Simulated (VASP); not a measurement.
The system is Ca2Sc.

```
Ca Sc
1.0
     0.00000    3.33433    3.33433
     3.33433    0.00000    3.33433
     3.33433    3.33433    0.00000
Ca Sc
2 1
Direct
  0.25000 0.25000 0.25000
  0.75000 0.75000 0.75000
  0.00000 0.00000 0.00000
```

* Program: VASP 6.6.1
* Task: relaxation of cell and atoms
* Functional: PBE
* Potentials or basis: VASP PAW PBE potentials, release 64 (Ca_sv, Sc_sv)
* Cutoff: 600 eV
* k mesh: 4 × 4 × 4
* Occupations: gaussian, width 0.1 eV
* Spin: no spin polarisation

At the start: pressure 20.1 GPa; volume 24.71 Å³/atom.

Task: Where does the relaxation end?

Result: Over 4 steps the energy falls by 873.1 meV/atom and the volume is 43.54 Å³/atom (+76.2 %); space group Fm-3m (No. 225, to 0.1 Å) before and after.

Step by step:
```csv
step,energy change (eV),largest force (eV/Å),pressure (GPa),volume (Å³)
1,0.0000,0.0000,20.09,74.14
2,-2.3913,0.0000,3.44,112.62
3,-2.6176,0.0000,0.30,128.75
4,-2.6194,0.0000,-0.03,130.62
```

Final structure:
```yaml
crystal:
  lattice:
    - [0.00000, 4.02713, 4.02713]
    - [4.02713, 0.00000, 4.02713]
    - [4.02713, 4.02713, 0.00000]
  atoms:
    - { symbol: Ca, position: [0.25000, 0.25000, 0.25000] }
    - { symbol: Ca, position: [0.75000, 0.75000, 0.75000] }
    - { symbol: Sc, position: [0.00000, 0.00000, 0.00000] }
```

Caveat: the k points lie up to 0.34 Å⁻¹ apart in the final cell, too coarse for converged energies and pressures of a metal; the volume moved by over 15 % at a fixed basis, so the end points are rough.

Timing: the PBE cell relaxation behind this (3 atoms in its input) took 8 min of wall time on one MPI rank of Intel Xeon Platinum 8259CL (Skylake/Cascade Lake). Launch command: `mpirun -np 1 vasp_std > vasp.out`. The host was shared with other jobs, which can slow a run.
